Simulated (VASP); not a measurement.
A run of VASP 6.6.1 is set up as follows.

File POSCAR:

```
As
1.0
    3.6216357247      0.0000000000      0.0000000000
   -1.8108178623      3.1364285408      0.0000000000
    0.0000000000      0.0000000000     22.2200000000
As
2
Direct
    0.6666666667      0.3333333333      0.6218422990
    0.0000000000      0.0000000000      0.6829374031
```

Contents of INCAR.step1:

```
SYSTEM = As
PREC = Accurate
ENCUT = 440
ISMEAR = 0
SIGMA = 0.04
LREAL = .False.
LASPH = .True.
NELM = 120
LDIPOL = .True.
IDIPOL = 3
DIPOL = 0.5 0.5 0.652
NBANDS = 12
GGA = PE
ALGO = Normal
EDIFF = 1E-5
LWAVE = .True.
LCHARG = .False.
GGA_COMPAT = .False.
NELMDL = -8
```

File INCAR.step2:

```
SYSTEM = As
PREC = Accurate
ENCUT = 440
EDIFF = 1E-6
ISMEAR = 0
SIGMA = 0.04
LREAL = .False.
LASPH = .True.
NELM = 120
ALGO = Normal
ISIF = 2
LWAVE = .False.
LCHARG = .False.
LDIPOL = .True.
IDIPOL = 3
DIPOL = 0.5 0.5 0.652
METAGGA = R2SCAN
LMIXTAU = .True.
LUSE_VDW = .True.
IVDW_NL = 2
BPARAM = 11.95
CPARAM = 0.0093
NBANDS = 12
ISTART = 1
GGA_COMPAT = .False.
```

File KPOINTS:

```
regular mesh
0
Gamma
  12 12 1
  0 0 0
```

Potentials or basis: VASP PAW PBE potentials, release 64 (As).

Launch:

```bash
$ cat potpaw_PBE.64/As/POTCAR > POTCAR
$ cp INCAR.step1 INCAR
$ mpirun -np 1 vasp_std > vasp.out
$ cp INCAR.step2 INCAR
$ mpirun -np 1 vasp_std > vasp.out
```

Question: Estimate the largest force.

Answer: 0.077 eV/Å.

Question: Predict the band gap on the k mesh.

Answer: 2.09 eV (least direct gap 2.31 eV).

Forces in eV/Å, atoms in the order of the input:
```
As   0.000  0.000 -0.077
As   0.000  0.000  0.077
```

Caveat: the PAW data sets were made with another functional, which shifts forces and pressure a little.

Run time: the VASP run behind this (2 atoms in its input) took 8.5 min of wall time on one MPI rank of Intel Xeon (Emerald Rapids). The host was shared with other jobs, which can slow a run.
